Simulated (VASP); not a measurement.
Wanted: the native input for a VASP 6.6.1 run.

```yaml
Task: relaxation of cell and atoms
Functional: PBE
Potentials_or_basis: VASP PAW PBE potentials, release 64 (Dy_3, Re), 4f in core
Cutoff: 600 eV
k_mesh: 8 × 8 × 8
Occupations: gaussian, width 0.1 eV
Spin: no spin polarisation
Dipole_correction: no
Further_INCAR_settings: ALGO = Normal; EDIFF = 1e-07; IBRION = 2; EDIFFG = -0.01; NSW = 100; ISIF = 3
```

The structure of Dy3Re lies in POSCAR:

```
Dy3Re
1.0
    5.7687878389      0.0000000000      0.0000000000
    0.0000000000      5.7687878389      0.0000000000
    0.0000000000      0.0000000000      5.7687878389
Dy Re
6 2
Direct
    0.2500000000      0.0000000000      0.5000000000
    0.5000000000      0.7500000000      0.0000000000
    0.7500000000      0.0000000000      0.5000000000
    0.5000000000      0.2500000000      0.0000000000
    0.0000000000      0.5000000000      0.7500000000
    0.0000000000      0.5000000000      0.2500000000
    0.0000000000      0.0000000000      0.0000000000
    0.5000000000      0.5000000000      0.5000000000
```

The cell was generated, and may not be a known phase.

One way to write it, as run:

INCAR

```
ALGO     = Normal         # electronic algorithm
EDIFF    = 1E-7           # SCF threshold, eV
EDIFFG   = -0.01          # ionic threshold
ENCUT    = 600            # plane-wave cutoff, eV
GGA      = PE             # functional
GGA_COMPAT= F            
IBRION   = 2              # ionic algorithm
ISIF     = 3              # what is computed and relaxed
ISMEAR   = 0              # smearing method
LASPH    = T              # aspherical terms in the spheres
LCHARG   = F              # write CHGCAR
LMAXMIX  = 6              # l up to which the mixer works
LREAL    = F              # projectors in reciprocal space
LWAVE    = F              # write WAVECAR
NELM     = 200            # most SCF steps
NELMIN   = 4            
NSW      = 100            # ionic steps
PREC     = Accurate       # precision mode
SIGMA    = 0.1            # smearing width, eV
```

KPOINTS

```
k-points
0
Gamma
  8 8 8
```

Potentials or basis: VASP PAW PBE potentials, release 64 (Dy_3, Re), 4f in core.

The run is started by

```sh
$ cat potpaw_PBE.64/Dy_3/POTCAR potpaw_PBE.64/Re/POTCAR > POTCAR
$ mpirun -np 1 vasp_std > vasp.out
```

Results of the run:

```yaml
Relaxed_volume: 24.34 Å³/atom
Relaxed_cell: a = 5.796 Å, b = 5.796 Å, c = 5.796 Å, α = 90.00°, β = 90.00°, γ = 90.00°
Space_group_after_relaxing_to_0.1_Å: Pm-3n (No. 223)
Energy_gained_by_relaxing: 1.0 meV/atom
Ionic_steps: 3
Pressure_after_relaxing: 0.0 GPa
Band_gap_on_the_k_mesh: zero (bands 34 and 35 overlap by 0.62 eV)
```

Caveat: the highest band is partly filled, so the run has too few bands; spin-orbit coupling is left out, which moves the levels of the heavy elements; the 4f electrons are frozen in the core, so they carry no moment and show no levels.

Run time: 12 min on 1 thread of Intel(R) Xeon(R) 6975P-C (Granite Rapids), with other jobs on the host, peak memory 0.52 GiB.
